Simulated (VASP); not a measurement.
Set up this calculation in VASP 6.6.1, as the native input.

- Task: single point
- Functional: LDA
- Potentials or basis: VASP PAW LDA potentials, release 64 (Ca_sv, Pd)
- Cutoff: 500 eV
- k mesh: 9 × 9 × 9
- Occupations: fermi-dirac, width 0.1 eV
- Spin: collinear spin
- Starting moments: [0.0, 0.2] μB
- Fixed moment: 0.2 μB
- Dipole correction: no
- Further INCAR settings: ALGO = Normal; EDIFF = 1e-06; NBANDS = 21

The structure of CaPd lies in POSCAR:

```
CaPd
1.0
    3.5056854800      0.0000000000      0.0000000000
    0.0000000000      3.5056854800      0.0000000000
    0.0000000000      0.0000000000      3.5056854800
Ca Pd
1 1
Direct
    0.0000000000      0.0000000000      0.0000000000
    0.5000000000      0.5000000000      0.5000000000
```

The input as run:

INCAR

```
SYSTEM = CaPd
PREC = Accurate
ENCUT = 500
EDIFF = 1E-6
ISMEAR = -1
SIGMA = 0.1
LREAL = .False.
LASPH = .True.
NELM = 200
ALGO = Normal
ISIF = 2
LWAVE = .False.
LCHARG = .False.
ISPIN = 2
MAGMOM = 0 0.2
LORBIT = 11
NUPDOWN = 0.2
LMAXMIX = 4
GGA = CA
NBANDS = 21
GGA_COMPAT = .False.
```

KPOINTS

```
regular mesh
0
Gamma
  9 9 9
  0 0 0
```

Potentials or basis: VASP PAW LDA potentials, release 64 (Ca_sv, Pd).

Launch:

```console
$ cat potpaw_LDA.64/Ca_sv/POTCAR potpaw_LDA.64/Pd/POTCAR > POTCAR
$ mpirun -np 1 vasp_std > vasp.out
```

Results of the run:

| Property | Result |
| --- | --- |
| Pressure | -4.7 GPa |
| Net moment | 0.20 μB per cell |
| Site moments | Ca +0.03; Pd +0.10 μB |
| Valence electrons inside the program's atomic spheres | Ca 8.18; Pd 9.36 |

Caveat: the cell stands under tension; the total moment is fixed, so each spin has its own Fermi level and the state may be an excited one.

Run time: 33 s on 1 thread of Intel(R) Xeon(R) Processor (Emerald Rapids), with other jobs on the host, peak memory 0.18 GiB.
